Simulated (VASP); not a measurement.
Input of a VASP 6.6.1 run:

INCAR

```
  ALGO = Normal
  EDIFF = 1E-7
  EDIFFG = -0.004
  ENCUT = 500
  GGA_COMPAT = F
  IBRION = 2
  ISIF = 3
  ISMEAR = 0
  LASPH = T
  LCHARG = F
  LREAL = F
  LWAVE = F
  NELM = 120
  NELMIN = 4
  NSW = 70
  PREC = Accurate
  PSTRESS = 480.0
  SIGMA = 0.1
```

The input KPOINTS:

```
k-points
0
Gamma
  22 22 22
```

File POSCAR:

```
Na
1.0
   -1.4942420011      1.4942420011      1.4942420011
    1.4942420011     -1.4942420011      1.4942420011
    1.4942420011      1.4942420011     -1.4942420011
Na
1
Direct
    0.0000000000      0.0000000000      0.0000000000
```

Potentials or basis: VASP PAW LDA potentials, release 64 (Na_pv).

Command:

```console
$ cat potpaw_LDA.64/Na_pv/POTCAR > POTCAR
$ mpirun -np 1 vasp_std > vasp.out
```

**Question.** What does it give for the space group after relaxing (to 0.1 Å)?

**Answer.** Im-3m (No. 229).

**Question.** Predict the relaxed volume.

**Answer.** 13.36 Å³/atom.

Step by step:
| step | energy change (eV) | largest force (eV/Å) | pressure (GPa) | volume (Å³) |
| --- | --- | --- | --- | --- |
| 1 | 0.0000 | 0.0000 | 48.20 | 13.35 |
| 2 | -0.0098 | 0.0000 | 47.77 | 13.38 |
| 3 | -0.0055 | 0.0000 | 48.02 | 13.36 |

Caveat: the cell is relaxed towards a set pressure, so the run minimises the enthalpy, not the energy.

Time and hardware: the LDA cell relaxation behind this took 31 s on one MPI rank of Intel Xeon 8481C. The host was shared with other jobs.
